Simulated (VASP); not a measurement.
Write the native input for VASP 6.6.1 that does the following.

- Task: single point
- Functional: PBEsol
- Potentials or basis: VASP PAW PBE potentials, release 64 (Ga_d, N)
- Cutoff: 520 eV
- k mesh: 12 × 12 × 1
- Occupations: gaussian, width 0.04 eV
- Spin: no spin polarisation
- Dipole correction: yes
- Further INCAR settings: ALGO = Normal; EDIFF = 1e-06; NBANDS = 16; NELMDL = -8

The structure of GaN (n.b) lies in POSCAR:

```
GaN
1.0
    3.1640983653      0.0000000000      0.0000000000
   -1.5820491827      2.7401895645      0.0000000000
    0.0000000000      0.0000000000     21.7400000000
Ga N
1 1
Direct
    0.3333333333      0.6666666667      0.6440425042
    0.0000000000      0.0000000000      0.6449090844
```

One way to write it, as run:

INCAR

```
PREC = Accurate
ENCUT = 520
EDIFF = 1E-6
ISMEAR = 0
SIGMA = 0.04
LREAL = F
LASPH = T
NELM = 120
ALGO = Normal
ISIF = 2
LWAVE = F
LCHARG = F
LDIPOL = T
IDIPOL = 3
DIPOL = 0.5 0.5 0.644
GGA = PS
NBANDS = 16
GGA_COMPAT = F
NELMDL = -8
```

KPOINTS

```
regular mesh
0
Gamma
  12 12 1
```

Potentials or basis: VASP PAW PBE potentials, release 64 (Ga_d, N).

Run with:

```sh
$ cat potpaw_PBE.64/Ga_d/POTCAR potpaw_PBE.64/N/POTCAR > POTCAR
$ mpirun -np 1 vasp_std > vasp.out
```

Results of the run:

The largest force is 0.070 eV/Å. The band gap on the k mesh is 2.44 eV, indirect (least direct gap 2.64 eV).

Caveat: the PAW data sets were made with another functional, which shifts forces and pressure a little.

Wall time 46 s on 1 thread of Intel(R) Xeon(R) 6975P-C (Granite Rapids), with other jobs on the host, peak memory 0.29 GiB.
